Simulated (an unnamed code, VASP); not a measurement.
# Two plane-wave programs on HfH

The input INCAR:

```
SYSTEM = HfH
PREC = Accurate ; ENCUT = 600
EDIFF = 1E-6 ; ISMEAR = 0
SIGMA = 0.1 ; LREAL = .FALSE.
LASPH = .TRUE. ; NELM = 60
ALGO = Normal ; ISIF = 3
LWAVE = .FALSE. ; LCHARG = .FALSE.
GGA = PE ; IBRION = 2
NSW = 90 ; EDIFFG = -0.04
```

File KPOINTS:

```
Automatic mesh
0
G
  6 6 4
  0 0 0
```

Contents of POSCAR:

```
HfH
1.0
    4.0027548200      0.0000000000      0.0000000000
   -2.0013774100      3.4664873600      0.0000000000
    0.0000000000      0.0000000000      4.4088065300
Hf H
2 2
Direct
    0.3333333300      0.6666666700      0.0000000000
    0.6666666700      0.3333333300      0.0000000000
    0.3333333300      0.6666666700      0.5000000000
    0.6666666700      0.3333333300      0.5000000000
```

Input for the unnamed code:

```yaml
crystal:
  lattice:
    - [4.00275482, 0.0, 0.0]
    - [-2.00137741, 3.46648736, 0.0]
    - [0.0, 0.0, 4.40880653]
  atoms:
    - { symbol: Hf, position: [0.33333333, 0.66666667, 0.0] }
    - { symbol: Hf, position: [0.66666667, 0.33333333, 0.0] }
    - { symbol: H, position: [0.33333333, 0.66666667, 0.5] }
    - { symbol: H, position: [0.66666667, 0.33333333, 0.5] }
basis:
  ecutwfc: 420
kpoints:
  mp_grid: { grid: [6, 6, 4] }
hamiltonian:
  xc: pbe
scf:
  occupations: { method: gaussian, width: 0.1 }
  lower_state_search: "off"
output:
  forces: true
  stress: true
  eigenvalues: true
relax:
  adjacent_minimum: "off"
  f_tol: 0.04
  max_steps: 70
  cell: { stress_tol: 0.4 }
```

Alike in both runs: task relaxation of cell and atoms; functional PBE; k mesh 6 × 6 × 4; occupations gaussian, width 0.1 eV; no spin polarisation.

```csv
,VASP,unnamed code
version,VASP 6.6.1,unnamed code
potentials or method,"VASP PAW PBE potentials, release 64 (Hf_pv, H), cutoff 600 eV","scalar-relativistic, plane waves, PAW"
valence electrons in the cell,22,54
```

The unnamed code gave:

| Quantity | Value |
| --- | --- |
| gap on the k mesh at the Fermi level, each at its own relaxed structure (eV) | none |
| relaxed volume (Å³/atom) | 21.54 |
| relaxed cell length with the largest relative difference (Å) | 5.120 |

Problem. Estimate VASP's values.

Solution. gap on the k mesh at the Fermi level, each at its own relaxed structure (eV): none; relaxed volume (Å³/atom): 21.10; relaxed cell length with the largest relative difference (Å): 5.067.

A gap of «none» marks a metal or a gap that the smearing closes. VASP's potentials hold 22 valence electrons a cell and the unnamed code's 54, so a difference there can come from the potentials and not from the codes.

Spin-orbit coupling is off throughout. Noted on VASP's run: the volume moved by over 15 %.

Run times:

|  | unnamed code | VASP |
| --- | --- | --- |
| wall time | 39 s | not given |
| run on | 1 thread | 1 core |
| processor | Arm Neoverse V1 | AMD EPYC 7R43 (Zen 3) |
| launch command | `dft run input.yaml --threads 1 --pin off --max-ram 2560MiB --backend cpu --events-out ev --progress --plain --runs-dir out` | `mpirun -np 1 vasp_std > vasp.out` |

Each time is that of a single run on a host shared with other jobs, which can slow it. The unnamed code's time covers its whole relaxation, of 12 steps. The unnamed code was a development build. These times show the scale of the cost.
